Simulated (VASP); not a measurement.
# BaF2 (Fm-3m) in VASP: further runs, part 3 of 3

VASP 6.6.1. Earlier steps stand in the parts before.

## Step 4: Single point, LDA

The input, INCAR:

```
PREC     = Accurate       # precision mode
ENCUT    = 600            # plane-wave cutoff, eV
EDIFF    = 1E-6           # SCF threshold, eV
ISMEAR   = 0              # smearing method
SIGMA    = 0.01           # smearing width, eV
LREAL    = F              # projectors in reciprocal space
LASPH    = T              # aspherical terms in the spheres
NELM     = 120            # most SCF steps
ALGO     = Normal         # electronic algorithm
ISIF     = 2              # what is computed and relaxed
LWAVE    = F              # write WAVECAR
LCHARG   = F              # write CHGCAR
NBANDS   = 19             # bands
GGA_COMPAT= F
```

The input, KPOINTS:

```
regular mesh
0
Gamma
  4 4 4
```

The input, POSCAR:

```
BaF2
1.0
    0.0000000000      3.0971612412      3.0971612412
    3.0971612412      0.0000000000      3.0971612412
    3.0971612412      3.0971612412      0.0000000000
Ba F
1 2
Direct
    0.0000000000      0.0000000000      0.0000000000
    0.2500000000      0.2500000000      0.2500000000
    0.7500000000      0.7500000000      0.7500000000
```

Potentials or basis: VASP PAW LDA potentials, release 64 (Ba_sv, F).

Started as:

```sh
cat potpaw_LDA.64/Ba_sv/POTCAR potpaw_LDA.64/F/POTCAR > POTCAR
mpirun -np 1 vasp_std > vasp.out
```

Wall time 13 s (1 thread of Intel Xeon Platinum 8488C (Sapphire Rapids), shared host); peak memory 0.17 GiB.

It converged, with:

```
Free energy            : -18.6023 eV
Pressure               : -3.3 GPa
Band gap on the k mesh : 6.40 eV (least direct gap 6.49 eV)
```

Levels at points of the mesh, in eV from the valence-band top:
| k point | band 10 | band 11 | band 12 | band 13 | band 14 | band 15 |
| --- | --- | --- | --- | --- | --- | --- |
| (0.00, 0.00, 0.00) | -0.09 | -0.09 | -0.09 | 6.40 | 9.08 | 9.08 |
| (0.50, 0.00, 0.00) | -0.36 | -0.17 | -0.17 | 8.96 | 9.06 | 9.06 |
| (0.50, 0.50, 0.00) | -0.33 | -0.33 | -0.14 | 7.00 | 8.89 | 10.66 |

Caveat: the k points lie up to 0.44 Å⁻¹ apart; spin-orbit coupling is left out, which moves the levels of the heavy elements. A k mesh can miss the band edges.

## Step 5: Single point, PBE

The input, INCAR:

```
ALGO = Normal
EDIFF = 1E-6
ENCUT = 600
GGA = PE
GGA_COMPAT = F
ISIF = 2
ISMEAR = 0
LASPH = T
LCHARG = T
LELF = T
LREAL = F
LVHAR = T
LWAVE = F
NBANDS = 19
NELM = 120
PREC = Accurate
SIGMA = 0.01
```

The input, KPOINTS:

```
k-points
0
Gamma
  8 8 8
```

POSCAR is that of step 4.

Potentials or basis: VASP PAW PBE potentials, release 64 (Ba_sv, F).

Started as:

```sh
cat potpaw_PBE.64/Ba_sv/POTCAR potpaw_PBE.64/F/POTCAR > POTCAR
mpirun -np 1 vasp_std > vasp.out
```

OUTCAR:

```text
EDIFF = 1E-6
   ENCUT = 600
   GGA = PE
   ISIF = 2
   ISMEAR = 0
   LASPH = T
   LREAL = F
   NELM = 120
   PREC = Accurate

 ion  position               nearest neighbor table
   1  0.000  0.000  0.000-   3 2.68   3 2.68   3 2.68   2 2.68   3 2.68   2 2.68   2 2.68   2 2.68

   2  0.250  0.250  0.250-   1 2.68   1 2.68   1 2.68   1 2.68
   3  0.750  0.750  0.750-   1 2.68   1 2.68   1 2.68   1 2.68

  LATTYP: Found a face centered cubic cell.
 ALAT       =     6.1943224824

  Lattice vectors:

 A1 = (   0.0000000000,   3.0971612412,   3.0971612412)
 A2 = (   3.0971612412,   0.0000000000,   3.0971612412)
 A3 = (   3.0971612412,   3.0971612412,   0.0000000000)

Analysis of symmetry for initial positions (statically):
=====================================================================
 Subroutine PRICEL returns:
 Original cell was already a primitive cell.

 Routine SETGRP: Setting up the symmetry group for a
 face centered cubic supercell.

 Subroutine GETGRP returns: Found 48 space group operations
 (whereof 48 operations were pure point group operations)
[... 162 lines left out ...]
  free energy    TOTEN  =       -17.10989650 eV

  energy without entropy =      -17.10989650  energy(sigma->0) =      -17.10989650

 E-fermi :  -2.0024     XC(G=0):  -8.7135

 val. band max:       -2.0608808624   @ k =  -0.2500   0.2500   0.0000
 cond. band min:       4.7152436441   @ k =   0.0000   0.0000   0.0000
 fundamental gap:      6.7761245064
 Fermi energy:        -2.0024019449

 k-point     1 :       0.0000    0.0000    0.0000
  band No.  band energies     occupation
      1     -25.1532      2.00000
      2     -20.9984      2.00000
      3     -20.9462      2.00000
      4      -9.9866      2.00000
      5      -9.9866      2.00000
      6      -9.9866      2.00000
[... 505 lines left out ...]
      6     -10.1246      2.00000
[... 11 lines left out ...]
     18      10.5445      0.00000
     19      11.8852      0.00000

 [... further k-points ...]

------------------------ aborting loop because EDIFF is reached ----------------------------------------

  FORCE on cell =-STRESS in cart. coord.  units (eV):
  Direction    XX          YY          ZZ          XY          YZ          ZX
  --------------------------------------------------------------------------------------
  -------------------------------------------------------------------------------------
  Total        0.9126961      0.9126961      0.9126961      0.0000000      0.0000000     -0.0000000
  in kB       24.6102110     24.6102110     24.6102110      0.0000000      0.0000000     -0.0000000
  external PRESSURE =      24.6102110 kB  Pullay stress =       0.0000000 kB

 VOLUME and BASIS-vectors are now :
 -----------------------------------------------------------------------------
  energy-cutoff  :      600.00
  volume of cell :       59.42
      direct lattice vectors                 reciprocal lattice vectors
     0.000000000  3.097161241  3.097161241    -0.161438156  0.161438156  0.161438156
     3.097161241  0.000000000  3.097161241     0.161438156 -0.161438156  0.161438156
     3.097161241  3.097161241  0.000000000     0.161438156  0.161438156 -0.161438156

 POSITION                                       TOTAL-FORCE (eV/Angst)
 -----------------------------------------------------------------------------------
      0.00000      0.00000      0.00000         0.000000     -0.000000     -0.000000
      1.54858      1.54858      1.54858        -0.000000     -0.000000     -0.000000
      4.64574      4.64574      4.64574         0.000000      0.000000      0.000000
 -----------------------------------------------------------------------------------
    total drift:                                0.000000      0.000000      0.000000

  FREE ENERGIE OF THE ION-ELECTRON SYSTEM (eV)
  ---------------------------------------------------
  free  energy   TOTEN  =       -17.1098964964 eV

  energy  without entropy=      -17.1098964964  energy(sigma->0) =      -17.10989650
```

OSZICAR:

```text
N       E                     dE             d eps       ncg     rms          rms(c)
DAV:   1     0.158366105785E+03    0.15837E+03   -0.14209E+04  1102   0.132E+03
DAV:   2    -0.108153399738E+02   -0.16918E+03   -0.16385E+03  1402   0.273E+02
DAV:   3    -0.187472916853E+02   -0.79320E+01   -0.79019E+01  1364   0.600E+01
DAV:   4    -0.188712090921E+02   -0.12392E+00   -0.12378E+00  1384   0.725E+00
DAV:   5    -0.188742045044E+02   -0.29954E-02   -0.29952E-02  1262   0.855E-01    0.857E+00
DAV:   6    -0.170899305355E+02    0.17843E+01   -0.75526E+00  1150   0.214E+01    0.425E+00
DAV:   7    -0.170828977452E+02    0.70328E-02   -0.28340E-01  1228   0.408E+00    0.221E+00
DAV:   8    -0.171006957097E+02   -0.17798E-01   -0.64914E-02  1122   0.274E+00    0.310E-01
DAV:   9    -0.171068462221E+02   -0.61505E-02   -0.11527E-02  1205   0.765E-01    0.139E-01
DAV:  10    -0.171098847690E+02   -0.30385E-02   -0.32960E-03  1172   0.387E-01    0.394E-02
DAV:  11    -0.171098767917E+02    0.79773E-05   -0.20136E-04  1272   0.112E-01    0.222E-02
DAV:  12    -0.171098960231E+02   -0.19231E-04   -0.54515E-05  1147   0.521E-02    0.337E-03
DAV:  13    -0.171098964964E+02   -0.47327E-06   -0.65120E-07  1058   0.659E-03
   1 F= -.17109896E+02 E0= -.17109896E+02  d E =-.185953E-18
```

stdout:

```text
POSCAR found type information on POSCAR BaF
 POSCAR found :  2 types and       3 ions
 scaLAPACK will be used
 LDA part: xc-table for (Slater+PW92), standard interpolation
 POSCAR, INCAR and KPOINTS ok, starting setup
 FFT: planning ... GRIDC
 FFT: planning ... GRID_SOFT
 FFT: planning ... GRID
 WAVECAR not read
 entering main loop
```

Wall time 39 s (1 thread of Intel Xeon Platinum 8488C (Sapphire Rapids), shared host); peak memory 0.22 GiB.

Results:

* Free energy: -17.1099 eV
* Pressure: 2.5 GPa
* Band gap on the k mesh: 6.78 eV (least direct gap 6.86 eV)

Caveat: spin-orbit coupling is left out, which moves the levels of the heavy elements. A k mesh can miss the band edges.

## Step 6: Overview

```tsv
level	potentials or basis	k mesh	gap on the mesh (eV)	pressure (GPa)
PBE	VASP PAW PBE potentials, release 64 (Ba_sv, F)	2 × 2 × 2	6.83	3.0
PBEsol	VASP PAW PBE potentials, release 64 (Ba_sv, F)	2 × 2 × 2	6.70	0.0
LDA	VASP PAW LDA potentials, release 64 (Ba_sv, F)	4 × 4 × 4	6.40	-3.3
PBE	VASP PAW PBE potentials, release 64 (Ba_sv, F)	8 × 8 × 8	6.78	2.5
```

Alike in all rows: task single point; no spin polarisation; cell as given; cutoff (eV) 600; smearing gaussian 0.01 eV.

Caveats: some runs use coarse meshes; spin-orbit coupling is left out, which moves the levels of the heavy elements; the PAW data sets were made with another functional, which shifts forces and pressure a little (at least some runs).

Absolute energies hang on the potentials; compare differences alone.
